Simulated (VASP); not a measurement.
# ZnO (P6_3mc) in VASP: notebook

ZnO is run at these levels: PBE; tasks: single point.

Program: VASP 6.6.1. These are calculated values, not measurements. Logs are shortened: lines on timing, memory, paths and dates and some standing lists are left out, and cuts for length are marked.

## (1) The cell of the first run

It takes space group P6_3mc (No. 186, hexagonal). Conventional cell: a = 3.280 Å, b = 3.280 Å, c = 5.294 Å, α = 90.00°, β = 90.00°, γ = 120.00°. Within 2.6 Å of Zn (site symmetry 3m) lie 4 O at 2.00 to 2.01 Å. Within 2.6 Å of O (site symmetry 3m) lie 4 Zn at 2.00 to 2.01 Å.

## (2) Single point, PBE

The input, INCAR:

```
SYSTEM = ZnO
PREC = Accurate ; ENCUT = 600
EDIFF = 1E-6 ; ISMEAR = 0
SIGMA = 0.01 ; LREAL = .False.
LASPH = .True. ; NELM = 120
ALGO = Normal ; ISIF = 2
LWAVE = .False. ; LCHARG = .True.
GGA = PE ; LELF = .True.
LVHAR = .True. ; NBANDS = 26
GGA_COMPAT = .False.
```

The input, KPOINTS:

```
regular mesh
0
Gamma
  10 10 6
  0 0 0
```

The input, POSCAR:

```
ZnO
1.0
    3.2799149596      0.0000000000      0.0000000000
   -1.6399574798      2.8404896772      0.0000000000
    0.0000000000      0.0000000000      5.2940485313
Zn O
2 2
Direct
    0.6666666667      0.3333333333      0.5006132093
    0.3333333333      0.6666666667      0.0006132093
    0.6666666667      0.3333333333      0.8796967907
    0.3333333333      0.6666666667      0.3796967907
```

Potentials or basis: VASP PAW PBE potentials, release 64 (Zn, O).

Started as:

```
> cat potpaw_PBE.64/Zn/POTCAR potpaw_PBE.64/O/POTCAR > POTCAR
> mpirun -np 1 vasp_std > vasp.out
```

OUTCAR:

```text
SYSTEM = ZnO
   PREC = Accurate
   ENCUT = 600
   EDIFF = 1E-6
   ISMEAR = 0
   LREAL = .False.
   LASPH = .True.
   NELM = 120
   ISIF = 2
   GGA = PE

 ion  position               nearest neighbor table
   1  0.667  0.333  0.501-   4 2.00   4 2.00   4 2.00   3 2.01
   2  0.333  0.667  0.001-   3 2.00   3 2.00   3 2.00   4 2.01
   3  0.667  0.333  0.880-   2 2.00   2 2.00   2 2.00   1 2.01
   4  0.333  0.667  0.380-   1 2.00   1 2.00   1 2.00   2 2.01

  LATTYP: Found a hexagonal cell.
 ALAT       =     3.2799149596
 C/A-ratio  =     1.6140810346

  Lattice vectors:

 A1 = (   3.2799149596,   0.0000000000,   0.0000000000)
 A2 = (  -1.6399574798,   2.8404896772,   0.0000000000)
 A3 = (   0.0000000000,   0.0000000000,   5.2940485313)

Analysis of symmetry for initial positions (statically):
=====================================================================
 Subroutine PRICEL returns:
 Original cell was already a primitive cell.

 Routine SETGRP: Setting up the symmetry group for a
 hexagonal supercell.

 Subroutine GETGRP returns: Found 12 space group operations
 (whereof  6 operations were pure point group operations)
 out of a pool of 24 trial point group operations.

The static configuration has the point symmetry C_3v.
 The point group associated with its full space group is C_6v.

Analysis of symmetry for dynamics (positions and initial velocities):
=====================================================================
 Subroutine PRICEL returns:
 Original cell was already a primitive cell.

 Routine SETGRP: Setting up the symmetry group for a
 hexagonal supercell.

 Subroutine GETGRP returns: Found 12 space group operations
 (whereof  6 operations were pure point group operations)
 out of a pool of 24 trial point group operations.

The dynamic configuration has the point symmetry C_3v.
 The point group associated with its full space group is C_6v.

 Subroutine INISYM returns: Found 12 space group operations
 (whereof  6 operations are pure point group operations),
 and found     1 'primitive' translations

----------------------------------------------------------------------------------------

                                     Primitive cell

  volume of cell :      49.3223

  direct lattice vectors                    reciprocal lattice vectors
     3.279914960  0.000000000  0.000000000     0.304885954  0.176025987  0.000000000
    -1.639957480  2.840489677  0.000000000     0.000000000  0.352051975  0.000000000
     0.000000000  0.000000000  5.294048531     0.000000000  0.000000000  0.188891355

  length of vectors
     3.279914960  3.279914960  5.294048531     0.352051975  0.352051975  0.188891355

  position of ions in fractional coordinates (direct lattice)
     0.666666667  0.333333333  0.500613209
     0.333333333  0.666666667  0.000613209
     0.666666667  0.333333333  0.879696791
     0.333333333  0.666666667  0.379696791

  ion indices of the primitive-cell ions
   primitive index   ion index
                 1           1
                 2           2
                 3           3
                 4           4

----------------------------------------------------------------------------------------

 KPOINTS: regular mesh

Automatic generation of k-mesh.
 Grid dimensions read from file:
 generate k-points for:   10   10    6

 Generating k-lattice:

  Cartesian coordinates                     Fractional coordinates (reciprocal lattice)
     0.030488595  0.017602599  0.000000000     0.100000000  0.000000000  0.000000000
     0.000000000  0.035205197  0.000000000     0.000000000  0.100000000  0.000000000
     0.000000000  0.000000000  0.031481892     0.000000000  0.000000000  0.166666667

  Length of vectors
     0.035205197  0.035205197  0.031481892

  Shift w.r.t. Gamma in fractional coordinates (k-lattice)
     0.000000000  0.000000000  0.000000000

 Subroutine IBZKPT returns following result:
 ===========================================

 Found     56 irreducible k-points:

 Following reciprocal coordinates:
            Coordinates               Weight
  0.000000  0.000000  0.000000      1.000000
  0.100000  0.000000  0.000000      6.000000
  0.200000  0.000000  0.000000      6.000000
  0.300000 -0.000000  0.000000      6.000000
  0.400000 -0.000000  0.000000      6.000000
  0.500000  0.000000  0.000000      3.000000
[... 16 lines left out ...]
  0.300000  0.100000  0.166667     24.000000
  0.400000  0.100000  0.166667     24.000000
 [... further k-points ...]
   k-points           NKPTS =     56   k-points in BZ     NKDIM =     56   number of bands    NBANDS=     26
   number of dos      NEDOS =    301   number of ions     NIONS =      4
   total plane-waves  NPLWV =  32928
   dimension x,y,z NGX =    28 NGY =   28 NGZ =   42
   dimension x,y,z NGXF=    56 NGYF=   56 NGZF=   84
   ions per type =               2   2
   NGX,Y,Z   is equivalent  to a cutoff of  14.19, 14.19, 13.19 a.u.
   NGXF,Y,Z  is equivalent  to a cutoff of  28.38, 28.38, 26.38 a.u.
 SYSTEM =  ZnO
   PREC   = accura    normal or accurate (medium, high low for compatibility)
   ISTART =      0    job   : 0-new  1-cont  2-samecut
   ICHARG =      2    charge: 1-file 2-atom 10-const
   ISPIN  =      1    spin polarized calculation?
   LNONCOLLINEAR =      F non collinear calculations
   LSORBIT =      F    spin-orbit coupling
   LASPH  =      T    aspherical Exc in radial PAW
   ENCUT  =  600.0 eV  44.10 Ry    6.64 a.u.   6.55  6.55 10.57*2*pi/ulx,y,z
   NELM   =    120;   NELMIN=  2; NELMDL= -5     # of ELM steps
   EDIFF  = 0.1E-05   stopping-criterion for ELM
   LREAL  =      F    real-space projection
[... 7 lines left out ...]
   TEBEG  =    0.0;   TEEND  =   0.0 temperature during run
   PSTRESS=    0.0 pullay stress
   NELECT =      36.0000    total number of electrons
   NUPDOWN=      -1.0000    fix difference up-down
   EMIN   =  10.00;   EMAX   =-10.00  energy-range for DOS
   EFERMI =   0.00;   METHOD = LEGACY
   ISMEAR =     0;   SIGMA  =   0.01  broadening in eV -4-tet -1-fermi 0-gaus
   EFERMI_NEDOS =   21; number of points for ismear=-14 and -15
   IALGO  =     38    algorithm
   IMIX   =      4    mixing-type and parameters
     AMIX     =   0.40;   BMIX     =  1.00
     AMIX_MAG =   1.60;   BMIX_MAG =  1.00
  volume/ion in A,a.u.               =      12.33        83.21
  Fermi-wavevector in a.u.,A,eV,Ry     =   1.473990  2.785436 29.560635  2.172645
  Thomas-Fermi vector in A             =   2.588816
   LORBIT       =      0    0 simple, 1 ext, 2 COOP (PROOUT), +10 PAW based schemes
   GGA     = PE    functional components
   LHFCALC =     F    Hartree Fock is set to
   AEXX    =    0.0000 exact exchange contribution
   IVDW    =     0    specifies the selected vdW correction
   LEPSILON=     F    determine dielectric tensor
   LRPA    =     F    only Hartree local field effects (RPA)
 non-spin polarized calculation
 Gauss-broadening in eV      SIGMA  =   0.01
  energy-cutoff  :      600.00
  volume of cell :       49.32
 maximum number of plane-waves:      1677
 NGX is ok and might be reduce to    28

 number of electron      36.0000014 magnetization

 Free energy of the ion-electron system (eV)
  ---------------------------------------------------
  ext. energy  EPLUGINS =         0.00000000
  ---------------------------------------------------
  free energy    TOTEN  =       -17.86471684 eV

  energy without entropy =      -17.86471684  energy(sigma->0) =      -17.86471684

 E-fermi :   0.9970     XC(G=0): -10.7231

 val. band max:        0.8900520200   @ k =   0.0000   0.0000   0.0000
 cond. band min:       1.6181313466   @ k =   0.0000   0.0000   0.0000
 fundamental gap:      0.7280793266
 Fermi energy:         0.9970036376

 k-point     1 :       0.0000    0.0000    0.0000
  band No.  band energies     occupation
      1     -16.9248      2.00000
      2     -16.2583      2.00000
      3      -4.6448      2.00000
      4      -4.6448      2.00000
      5      -4.6054      2.00000
      6      -4.4890      2.00000
[... 18 lines left out ...]
     25      14.8200      0.00000
     26      14.8200      0.00000

 k-point     2 :       0.1000    0.0000    0.0000
  band No.  band energies     occupation
      1     -16.8736      2.00000
      2     -16.2355      2.00000
      3      -4.7004      2.00000
      4      -4.6147      2.00000
      5      -4.5727      2.00000
      6      -4.4730      2.00000
[... 18 lines left out ...]
     25      14.7790      0.00000
     26      14.9322      0.00000

 k-point     3 :       0.2000    0.0000    0.0000
  band No.  band energies     occupation
      1     -16.7340      2.00000
      2     -16.1781      2.00000
      3      -4.8159      2.00000
      4      -4.5429      2.00000
      5      -4.5406      2.00000
      6      -4.4365      2.00000
[... 18 lines left out ...]
     25      14.4564      0.00000
     26      14.9578      0.00000

 k-point     4 :       0.3000   -0.0000    0.0000
  band No.  band energies     occupation
      1     -16.5458      2.00000
      2     -16.1162      2.00000
      3      -4.8987      2.00000
      4      -4.5667      2.00000
      5      -4.4640      2.00000
      6      -4.2995      2.00000
[... 18 lines left out ...]
     25      14.1148      0.00000
     26      14.7587      0.00000
[... 496 lines left out ...]
      1     -16.5818      2.00000
      2     -16.1677      2.00000
      3      -4.8653      2.00000
      4      -4.6473      2.00000
      5      -4.4836      2.00000
      6      -4.4041      2.00000
[... 18 lines left out ...]
     25      13.6068      0.00000
     26      15.2847      0.00000

 k-point    23 :       0.3000    0.1000    0.1667
  band No.  band energies     occupation
      1     -16.4057      2.00000
      2     -16.1119      2.00000
      3      -4.8816      2.00000
      4      -4.6435      2.00000
      5      -4.4298      2.00000
      6      -4.2496      2.00000
[... 18 lines left out ...]
     25      13.3168      0.00000
     26      15.0604      0.00000

 k-point    24 :       0.4000    0.1000    0.1667
  band No.  band energies     occupation
      1     -16.2764      2.00000
      2     -16.0948      2.00000
      3      -4.8417      2.00000
      4      -4.6323      2.00000
      5      -4.4021      2.00000
      6      -4.1127      2.00000
[... 18 lines left out ...]
     25      13.4597      0.00000
     26      14.6757      0.00000

 [... further k-points ...]

------------------------ aborting loop because EDIFF is reached ----------------------------------------

  FORCE on cell =-STRESS in cart. coord.  units (eV):
  Direction    XX          YY          ZZ          XY          YZ          ZX
  --------------------------------------------------------------------------------------
  -------------------------------------------------------------------------------------
  Total        0.2092610      0.2092610      0.2037268      0.0000000      0.0000000      0.0000000
  in kB        6.7975934      6.7975934      6.6178205      0.0000000      0.0000000      0.0000000
  external PRESSURE =       6.7376691 kB  Pullay stress =       0.0000000 kB

 VOLUME and BASIS-vectors are now :
 -----------------------------------------------------------------------------
  energy-cutoff  :      600.00
  volume of cell :       49.32
      direct lattice vectors                 reciprocal lattice vectors
     3.279914960  0.000000000  0.000000000     0.304885954  0.176025987  0.000000000
    -1.639957480  2.840489677  0.000000000     0.000000000  0.352051975  0.000000000
     0.000000000  0.000000000  5.294048531     0.000000000  0.000000000  0.188891355

 POSITION                                       TOTAL-FORCE (eV/Angst)
 -----------------------------------------------------------------------------------
      1.63996      0.94683      2.65027         0.000000     -0.000000      0.000790
     -0.00000      1.89366      0.00325        -0.000000      0.000000      0.000790
      1.63996      0.94683      4.65716         0.000000     -0.000000     -0.000790
     -0.00000      1.89366      2.01013        -0.000000      0.000000     -0.000790
 -----------------------------------------------------------------------------------
    total drift:                                0.000000      0.000000     -0.000101

  FREE ENERGIE OF THE ION-ELECTRON SYSTEM (eV)
  ---------------------------------------------------
  free  energy   TOTEN  =       -17.8647168401 eV

  energy  without entropy=      -17.8647168401  energy(sigma->0) =      -17.86471684
```

It took 76 s on 1 thread of Intel Xeon (Emerald Rapids), shared host; peak memory 0.22 GiB.

What came out:

```
Free energy            : -17.8647 eV
Pressure               : 0.7 GPa
Band gap on the k mesh : 0.73 eV
```

Levels at points of the mesh, in eV from the valence-band top:
```tsv
k point	band 14	band 15	band 16	band 17	band 18	band 19	band 20	band 21	band 22	band 23
(0.00, 0.00, 0.00)	-0.75	-0.75	-0.08	0.00	0.00	0.73	5.09	8.07	12.73	12.73
(0.50, 0.00, 0.00)	-3.43	-2.72	-2.14	-1.23	-0.79	5.62	6.82	7.53	8.26	10.40
(0.00, 0.00, 0.50)	-2.23	-0.37	-0.37	-0.37	-0.37	3.36	3.36	9.91	9.91	13.01
(0.50, 0.00, 0.50)	-3.69	-1.43	-1.43	-1.32	-1.32	5.64	5.64	8.22	8.22	11.15
```

Caveat: semilocal functionals underestimate gaps, and a narrow one can read as zero.

## (3) Single point, PBE

The input, INCAR:

```
SYSTEM = ZnO
PREC = Accurate ; ENCUT = 600
EDIFF = 1E-6 ; ISMEAR = -1
SIGMA = 0.01 ; LREAL = .FALSE.
LASPH = .TRUE. ; NELM = 120
ALGO = Normal ; ISIF = 2
LWAVE = .FALSE. ; LCHARG = .FALSE.
GGA = PE ; NBANDS = 26
GGA_COMPAT = .FALSE.
```

The input, KPOINTS:

```
regular mesh
0
G
  10 10 6
  0 0 0
```

POSCAR is that of step 2.

Potentials or basis: VASP PAW PBE potentials, release 64 (Zn, O).

Started as:

```
> cat potpaw_PBE.64/Zn/POTCAR potpaw_PBE.64/O/POTCAR > POTCAR
> mpirun -np 1 vasp_std > vasp.out
```

It took 68 s on 1 thread of Intel Xeon (Emerald Rapids), shared host; peak memory 0.22 GiB.

The run converged. Its results:

| Quantity | Value |
| --- | --- |
| Free energy | -17.8647 eV |
| Pressure | 0.7 GPa |
| Band gap on the k mesh | 0.73 eV |

Levels at points of the mesh, in eV from the valence-band top:
| k point | band 16 | band 17 | band 18 | band 19 | band 20 | band 21 |
| --- | --- | --- | --- | --- | --- | --- |
| (0.00, 0.00, 0.00) | -0.08 | 0.00 | 0.00 | 0.73 | 5.09 | 8.07 |
| (0.50, 0.00, 0.00) | -2.14 | -1.23 | -0.79 | 5.62 | 6.82 | 7.53 |
| (0.00, 0.00, 0.50) | -0.37 | -0.37 | -0.37 | 3.36 | 3.36 | 9.91 |
| (0.50, 0.00, 0.50) | -1.43 | -1.32 | -1.32 | 5.64 | 5.64 | 8.22 |

Caveat: semilocal functionals underestimate gaps, and a narrow one can read as zero.
